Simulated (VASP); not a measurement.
A run of VASP 6.6.1:

INCAR

```
SYSTEM = AgBr
PREC = Accurate ; ENCUT = 400
EDIFF = 1E-6 ; ISMEAR = 0
SIGMA = 0.05 ; LREAL = .False.
LASPH = .True. ; NELM = 200
ALGO = Normal ; ISIF = 2
LWAVE = .False. ; LCHARG = .False.
ISPIN = 2 ; MAGMOM = 0.5 0.5 0.5 0.5
LORBIT = 11 ; LMAXMIX = 4
GGA = PS ; NBANDS = 30
GGA_COMPAT = .False.
```

The input KPOINTS:

```
regular mesh
0
Gamma
  1 1 13
  0 0 0
```

POSCAR

```
AgBr
1.0
   11.7000000000      0.0000000000      0.0000000000
    0.0000000000      9.3000000000      0.0000000000
    0.0000000000      0.0000000000      5.1078325593
Ag Br
2 2
Direct
    0.3854011926      0.5000000000      0.0000000000
    0.6145988074      0.5000000000      0.5000000000
    0.3854011926      0.5000000000      0.5000000000
    0.6145988074      0.5000000000      0.0000000000
```

Potentials or basis: VASP PAW PBE potentials, release 64 (Ag, Br).

Command:

```console
$ cat potpaw_PBE.64/Ag/POTCAR potpaw_PBE.64/Br/POTCAR > POTCAR
$ mpirun -np 1 vasp_std > vasp.out
```

Hardware: 1 thread of Intel(R) Xeon(R) Platinum 8488C (Sapphire Rapids) (shared host).

Q: Estimate the wall time of this run.

A: Wall time 3.4 min on 1 thread of Intel(R) Xeon(R) Platinum 8488C (Sapphire Rapids), on a shared host, peak memory 0.62 GiB. Counts: scf iterations 25, k points 7.
